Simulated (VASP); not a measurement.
AlFe:

```
Al Fe
1.0
     2.91000    0.00000    0.00000
     0.00000    2.91000    0.00000
     0.00000    0.00000    2.91000
Al Fe
1 1
Direct
  0.00000 0.00000 0.00000
  0.50000 0.50000 0.50000
```

Base run:

| Item | Value |
| --- | --- |
| Program | VASP 6.6.1 |
| Functional | PBE |
| Potentials or basis | VASP PAW PBE potentials, release 64 (Al, Fe) |
| Cutoff | 600 eV |
| k mesh | 7 × 7 × 7 |
| Occupations | methfessel-paxton, width 0.1 eV |
| Spin | collinear spin, ferromagnetic start |
| Starting moments | [0.0, 3.5] μB |

Its results: pressure -6.0 GPa; net moment 0.74 μB per cell; site moments Al -0.03; Fe +0.80 μB.

The run is repeated on the same cell with these changes: functional from PBE to RPBE. What comes out?

Pressure -2.3 GPa; net moment 0.76 μB per cell; site moments Al -0.03; Fe +0.83 μB.

RPBE binds less tightly than PBE, so the same cell stands under more pressure.

Caveats: the cell stands under tension (at least some runs); the PAW data sets were made with another functional, which shifts forces and pressure a little (at least some runs).

Wall times with 2 atoms in the input: RPBE single point, 20 s; PBE single point, 21 s. They ran on one MPI rank of Intel Xeon (Emerald Rapids). Launch command: `mpirun -np 1 vasp_std > vasp.out`. The times give a sense of scale, and aren't a controlled comparison. The hosts were shared, so the times are rough.
